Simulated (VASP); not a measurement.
# MoS2 (P6_3/mmc) in VASP: a series of runs

Runs on MoS2. Level: PBE. Tasks: single point.

Program: VASP 6.6.1. These are calculated values, not measurements. Logs are shortened: lines on timing, memory, paths and dates and some standing lists are left out, and cuts for length are marked.

## 1. The cell of the first run

Symmetry: P6_3/mmc, No. 194, hexagonal system. Conventional cell: a = 3.161 Å, b = 3.161 Å, c = 12.295 Å, α = 90.00°, β = 90.00°, γ = 120.00°. Mo (site symmetry -6m2) has 6 S at 2.40 Å and 6 Mo at 3.16 Å within 3.2 Å. S (site symmetry 3m) has 3 Mo at 2.40 Å and 7 S at 3.13 to 3.16 Å within 3.2 Å.

## 2. Single point, PBE

The input, INCAR:

```
PREC = Accurate ; ENCUT = 500
EDIFF = 1E-6 ; ISMEAR = 0
SIGMA = 0.01 ; LREAL = False
LASPH = True ; NELM = 120
ALGO = Normal ; ISIF = 2
LWAVE = False ; LCHARG = False
GGA = PE ; NBANDS = 35
GGA_COMPAT = False
```

The input, KPOINTS:

```
Automatic mesh
0
Gamma
  9 9 3
```

The input, POSCAR:

```
MoS2
1.0
    3.1610000000      0.0000000000      0.0000000000
   -1.5805000000      2.7375063014      0.0000000000
    0.0000000000      0.0000000000     12.2950000000
Mo S
2 4
Direct
    0.3333333333      0.6666666667      0.2500000000
    0.6666666667      0.3333333333      0.7500000000
    0.3333333333      0.6666666667      0.6227855469
    0.6666666667      0.3333333333      0.1227855469
    0.3333333333      0.6666666667      0.8772144531
    0.6666666667      0.3333333333      0.3772144531
```

Potentials or basis: VASP PAW PBE potentials, release 64 (Mo_sv, S).

Run with:

```console
> cat potpaw_PBE.64/Mo_sv/POTCAR potpaw_PBE.64/S/POTCAR > POTCAR
> mpirun -np 1 vasp_std > vasp.out
```

OUTCAR:

```text
PREC = Accurate
   ENCUT = 500
   EDIFF = 1E-6
   ISMEAR = 0
   LREAL = False
   LASPH = True
   NELM = 120
   ISIF = 2
   GGA = PE

 ion  position               nearest neighbor table
   1  0.333  0.667  0.250-   4 2.40   6 2.40   4 2.40   6 2.40   4 2.40   6 2.40
   2  0.667  0.333  0.750-   3 2.40   5 2.40   3 2.40   5 2.40   3 2.40   5 2.40
   3  0.333  0.667  0.623-   2 2.40   2 2.40   2 2.40
   4  0.667  0.333  0.123-   1 2.40   1 2.40   1 2.40
   5  0.333  0.667  0.877-   2 2.40   2 2.40   2 2.40
   6  0.667  0.333  0.377-   1 2.40   1 2.40   1 2.40

  LATTYP: Found a hexagonal cell.
 ALAT       =     3.1610000000
 C/A-ratio  =     3.8895919013

  Lattice vectors:

 A1 = (   3.1610000000,   0.0000000000,   0.0000000000)
 A2 = (  -1.5805000000,   2.7375063014,   0.0000000000)
 A3 = (   0.0000000000,   0.0000000000,  12.2950000000)

Analysis of symmetry for initial positions (statically):
=====================================================================
 Subroutine PRICEL returns:
 Original cell was already a primitive cell.

 Routine SETGRP: Setting up the symmetry group for a
 hexagonal supercell.

 Subroutine GETGRP returns: Found 24 space group operations
 (whereof 12 operations were pure point group operations)
 out of a pool of 24 trial point group operations.

The static configuration has the point symmetry D_3d.
 The point group associated with its full space group is D_6h.

Analysis of symmetry for dynamics (positions and initial velocities):
=====================================================================
 Subroutine PRICEL returns:
 Original cell was already a primitive cell.

 Routine SETGRP: Setting up the symmetry group for a
 hexagonal supercell.

 Subroutine GETGRP returns: Found 24 space group operations
 (whereof 12 operations were pure point group operations)
 out of a pool of 24 trial point group operations.

The dynamic configuration has the point symmetry D_3d.
 The point group associated with its full space group is D_6h.

 Subroutine INISYM returns: Found 24 space group operations
 (whereof 12 operations are pure point group operations),
 and found     1 'primitive' translations

----------------------------------------------------------------------------------------

                                     Primitive cell

  volume of cell :     106.3918

  direct lattice vectors                    reciprocal lattice vectors
     3.161000000  0.000000000  0.000000000     0.316355584  0.182647981  0.000000000
    -1.580500000  2.737506301  0.000000000     0.000000000  0.365295963  0.000000000
     0.000000000  0.000000000 12.295000000     0.000000000  0.000000000  0.081333876

  length of vectors
     3.161000000  3.161000000 12.295000000     0.365295963  0.365295963  0.081333876

  position of ions in fractional coordinates (direct lattice)
     0.333333333  0.666666667  0.250000000
     0.666666667  0.333333333  0.750000000
     0.333333333  0.666666667  0.622785547
     0.666666667  0.333333333  0.122785547
     0.333333333  0.666666667  0.877214453
     0.666666667  0.333333333  0.377214453

  ion indices of the primitive-cell ions
   primitive index   ion index
                 1           1
                 2           2
                 3           3
                 4           4
                 5           5
                 6           6

----------------------------------------------------------------------------------------

 KPOINTS: Automatic mesh

Automatic generation of k-mesh.
 Grid dimensions read from file:
 generate k-points for:    9    9    3

 Generating k-lattice:

  Cartesian coordinates                     Fractional coordinates (reciprocal lattice)
     0.035150620  0.020294220  0.000000000     0.111111111  0.000000000  0.000000000
     0.000000000  0.040588440  0.000000000     0.000000000  0.111111111  0.000000000
     0.000000000  0.000000000  0.027111292     0.000000000  0.000000000  0.333333333

  Length of vectors
     0.040588440  0.040588440  0.027111292

  Shift w.r.t. Gamma in fractional coordinates (k-lattice)
     0.000000000  0.000000000  0.000000000

 Subroutine IBZKPT returns following result:
 ===========================================

 Found     24 irreducible k-points:

 Following reciprocal coordinates:
            Coordinates               Weight
  0.000000  0.000000  0.000000      1.000000
  0.111111  0.000000  0.000000      6.000000
  0.222222  0.000000  0.000000      6.000000
  0.333333 -0.000000  0.000000      6.000000
  0.444444  0.000000  0.000000      6.000000
  0.111111  0.111111  0.000000      6.000000
[... 16 lines left out ...]
  0.333333  0.222222  0.333333     24.000000
  0.333333  0.333333  0.333333      4.000000
   k-points           NKPTS =     24   k-points in BZ     NKDIM =     24   number of bands    NBANDS=     35
   number of dos      NEDOS =    301   number of ions     NIONS =      6
   total plane-waves  NPLWV =  51840
   dimension x,y,z NGX =    24 NGY =   24 NGZ =   90
   dimension x,y,z NGXF=    48 NGYF=   48 NGZF=  180
   ions per type =               2   4
   NGX,Y,Z   is equivalent  to a cutoff of  12.62, 12.62, 12.17 a.u.
   NGXF,Y,Z  is equivalent  to a cutoff of  25.24, 25.24, 24.34 a.u.
 SYSTEM =  unknown system
   PREC   = accura    normal or accurate (medium, high low for compatibility)
   ISTART =      0    job   : 0-new  1-cont  2-samecut
   ICHARG =      2    charge: 1-file 2-atom 10-const
   ISPIN  =      1    spin polarized calculation?
   LNONCOLLINEAR =      F non collinear calculations
   LSORBIT =      F    spin-orbit coupling
   LASPH  =      T    aspherical Exc in radial PAW
   ENCUT  =  500.0 eV  36.75 Ry    6.06 a.u.   5.76  5.76 22.42*2*pi/ulx,y,z
   NELM   =    120;   NELMIN=  2; NELMDL= -5     # of ELM steps
   EDIFF  = 0.1E-05   stopping-criterion for ELM
   LREAL  =      F    real-space projection
   EDIFFG = 0.1E-04   stopping-criterion for IOM
   NSW    =      0    number of steps for IOM
   IBRION =     -1    ionic relax: 0-MD 1-quasi-New 2-CG
   NFREE  =      0    steps in history (QN), initial steepest desc. (CG)
   ISIF   =      2    stress and relaxation
   ISYM   =      2    0-nonsym 1-usesym 2-fastsym
   POTIM  = 0.5000    time-step for ionic-motion
   TEBEG  =    0.0;   TEEND  =   0.0 temperature during run
   PSTRESS=    0.0 pullay stress
   NELECT =      52.0000    total number of electrons
   NUPDOWN=      -1.0000    fix difference up-down
   EMIN   =  10.00;   EMAX   =-10.00  energy-range for DOS
   EFERMI =   0.00;   METHOD = LEGACY
   ISMEAR =     0;   SIGMA  =   0.01  broadening in eV -4-tet -1-fermi 0-gaus
   EFERMI_NEDOS =   21; number of points for ismear=-14 and -15
   IALGO  =     38    algorithm
   IMIX   =      4    mixing-type and parameters
     AMIX     =   0.40;   BMIX     =  1.00
     AMIX_MAG =   1.60;   BMIX_MAG =  1.00
  volume/ion in A,a.u.               =      17.73       119.66
  Fermi-wavevector in a.u.,A,eV,Ry     =   1.289555  2.436906 22.625839  1.662952
  Thomas-Fermi vector in A             =   2.421441
   LORBIT       =      0    0 simple, 1 ext, 2 COOP (PROOUT), +10 PAW based schemes
   GGA     = PE    functional components
   LHFCALC =     F    Hartree Fock is set to
   AEXX    =    0.0000 exact exchange contribution
   IVDW    =     0    specifies the selected vdW correction
   LEPSILON=     F    determine dielectric tensor
   LRPA    =     F    only Hartree local field effects (RPA)
 non-spin polarized calculation
 Gauss-broadening in eV      SIGMA  =   0.01
  energy-cutoff  :      500.00
  volume of cell :      106.39
 maximum number of plane-waves:      2712
 NGX is ok and might be reduce to    24
   NGX = 11   NGY = 11   NGZ = 45

 number of electron      51.9999987 magnetization

 Free energy of the ion-electron system (eV)
  ---------------------------------------------------
  ext. energy  EPLUGINS =         0.00000000
  ---------------------------------------------------
  free energy    TOTEN  =       -43.60139528 eV

  energy without entropy =      -43.60139528  energy(sigma->0) =      -43.60139528

 E-fermi :   7.6503     XC(G=0): -10.8575

 val. band max:        7.5799749247   @ k =   0.0000   0.0000   0.0000
 cond. band min:       8.5487104165   @ k =   0.2222   0.1111   0.0000
 fundamental gap:      0.9687354919
 Fermi energy:         7.6503290353

 k-point     1 :       0.0000    0.0000    0.0000
  band No.  band energies     occupation
      1     -53.9183      2.00000
      2     -53.9183      2.00000
      3     -28.0739      2.00000
      4     -28.0738      2.00000
      5     -27.8456      2.00000
      6     -27.8456      2.00000
[... 27 lines left out ...]
     34      10.0476      0.00000
     35      13.1909      0.00000

 k-point     2 :       0.1111    0.0000    0.0000
  band No.  band energies     occupation
      1     -53.9135      2.00000
      2     -53.9135      2.00000
      3     -28.0645      2.00000
      4     -28.0644      2.00000
      5     -27.8934      2.00000
      6     -27.8934      2.00000
[... 27 lines left out ...]
     34      10.0714      0.00000
     35      14.0147      0.00000

 k-point     3 :       0.2222    0.0000    0.0000
  band No.  band energies     occupation
      1     -53.9014      2.00000
      2     -53.9014      2.00000
      3     -28.0407      2.00000
      4     -28.0406      2.00000
      5     -28.0128      2.00000
      6     -28.0128      2.00000
[... 27 lines left out ...]
     34      10.7145      0.00000
     35      15.0296      0.00000

 k-point     4 :       0.3333   -0.0000    0.0000
  band No.  band energies     occupation
      1     -53.8875      2.00000
      2     -53.8875      2.00000
      3     -28.1460      2.00000
      4     -28.1460      2.00000
      5     -28.0135      2.00000
      6     -28.0134      2.00000
[... 27 lines left out ...]
     34      11.2189      0.00000
     35      14.2635      0.00000

 k-point     5 :       0.4444    0.0000    0.0000
  band No.  band energies     occupation
      1     -53.8785      2.00000
      2     -53.8785      2.00000
      3     -28.2315      2.00000
      4     -28.2315      2.00000
      5     -27.9956      2.00000
      6     -27.9956      2.00000
[... 638 lines left out ...]
 k-point    22 :       0.2222    0.2222    0.3333
  band No.  band energies     occupation
      1     -53.8814      2.00000
      2     -53.8814      2.00000
      3     -28.1534      2.00000
      4     -28.1534      2.00000
      5     -28.0015      2.00000
      6     -28.0015      2.00000
[... 27 lines left out ...]
     34      11.6891      0.00000
     35      14.8107      0.00000

 k-point    23 :       0.3333    0.2222    0.3333
  band No.  band energies     occupation
      1     -53.8745      2.00000
      2     -53.8745      2.00000
      3     -28.1843      2.00000
      4     -28.1843      2.00000
      5     -28.0315      2.00000
      6     -28.0315      2.00000
[... 27 lines left out ...]
     34      11.7873      0.00000
     35      13.9873      0.00000

 k-point    24 :       0.3333    0.3333    0.3333
  band No.  band energies     occupation
      1     -53.8721      2.00000
      2     -53.8721      2.00000
      3     -28.1450      2.00000
      4     -28.1450      2.00000
      5     -28.0999      2.00000
      6     -28.0999      2.00000
[... 27 lines left out ...]
     34      11.8260      0.00000
     35      13.8567      0.00000

------------------------ aborting loop because EDIFF is reached ----------------------------------------

  FORCE on cell =-STRESS in cart. coord.  units (eV):
  Direction    XX          YY          ZZ          XY          YZ          ZX
  --------------------------------------------------------------------------------------
  -------------------------------------------------------------------------------------
  Total        1.7784942      1.7784942      1.8908703     -0.0000000      0.0000000      0.0000000
  in kB       26.7827320     26.7827320     28.4750283     -0.0000000      0.0000000      0.0000000
  external PRESSURE =      27.3468308 kB  Pullay stress =       0.0000000 kB

 VOLUME and BASIS-vectors are now :
 -----------------------------------------------------------------------------
  energy-cutoff  :      500.00
  volume of cell :      106.39
      direct lattice vectors                 reciprocal lattice vectors
     3.161000000  0.000000000  0.000000000     0.316355584  0.182647981  0.000000000
    -1.580500000  2.737506301  0.000000000     0.000000000  0.365295963  0.000000000
     0.000000000  0.000000000 12.295000000     0.000000000  0.000000000  0.081333876

 POSITION                                       TOTAL-FORCE (eV/Angst)
 -----------------------------------------------------------------------------------
     -0.00000      1.82500      3.07375         0.000000      0.000000      0.000000
      1.58050      0.91250      9.22125        -0.000000     -0.000000      0.000000
     -0.00000      1.82500      7.65715         0.000000      0.000000      0.013044
      1.58050      0.91250      1.50965         0.000000     -0.000000      0.013044
     -0.00000      1.82500     10.78535         0.000000      0.000000     -0.013044
      1.58050      0.91250      4.63785         0.000000     -0.000000     -0.013044
 -----------------------------------------------------------------------------------
    total drift:                               -0.000000      0.000000     -0.000000

  FREE ENERGIE OF THE ION-ELECTRON SYSTEM (eV)
  ---------------------------------------------------
  free  energy   TOTEN  =       -43.6013952767 eV

  energy  without entropy=      -43.6013952767  energy(sigma->0) =      -43.60139528
```

Run time: 81 s. Hardware: 1 thread of Intel Xeon (Emerald Rapids), shared host; peak memory 0.25 GiB.

Results:

| Quantity | Value |
| --- | --- |
| Free energy | -43.6014 eV |
| Pressure | 2.7 GPa |
| Largest force | 0.013 eV/Å |
| Band gap on the k mesh | 0.97 eV (least direct gap 1.68 eV) |

Forces in eV/Å, atoms in the order of the input:
```
Mo   0.000  0.000  0.000
Mo   0.000  0.000  0.000
S    0.000  0.000  0.013
S    0.000  0.000  0.013
S    0.000  0.000 -0.013
S    0.000  0.000 -0.013
```

Caveat: this functional lacks dispersion, which binds layers or chains, so the pressure and a relaxed spacing across them are unreliable. Expect the measured gap to be larger: semilocal functionals such as PBE lack the derivative discontinuity.

(Continued in part 2 of 2.)
